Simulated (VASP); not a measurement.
SrTl, 2 atoms in the cell. It takes space group Pm-3m (No. 221, cubic). Conventional cell: a = 4.020 Å, b = 4.020 Å, c = 4.020 Å, α = 90.00°, β = 90.00°, γ = 90.00°. Within 4.6 Å of Sr (site symmetry m-3m) lie 8 Tl at 3.48 Å and 6 Sr at 4.02 Å. Within 4.6 Å of Tl (site symmetry m-3m) lie 8 Sr at 3.48 Å and 6 Tl at 4.02 Å. 

- Program: VASP 6.6.1
- Task: single point
- Functional: PBEsol
- Potentials or basis: VASP PAW PBE potentials, release 64 (Sr_sv, Tl_d)
- Cutoff: 500 eV
- k mesh: 8 × 8 × 8
- Occupations: gaussian, width 0.05 eV
- Spin: no spin polarisation
- Dipole correction: no
- Further INCAR settings: ALGO = Normal; EDIFF = 1e-06; NBANDS = 18

Potentials or basis: VASP PAW PBE potentials, release 64 (Sr_sv, Tl_d).

The run is started by

```console
$ cat potpaw_PBE.64/Sr_sv/POTCAR potpaw_PBE.64/Tl_d/POTCAR > POTCAR
$ mpirun -np 1 vasp_std > vasp.out
```

Hardware: 1 thread of Intel Xeon 8481C, with other jobs on the host.

**Question.** How long does it take, and how much memory?

**Answer.** Run time: 29 s on 1 thread of Intel Xeon 8481C, with other jobs on the host, peak memory 0.19 GiB. Counts: scf iterations 11, k points 35.
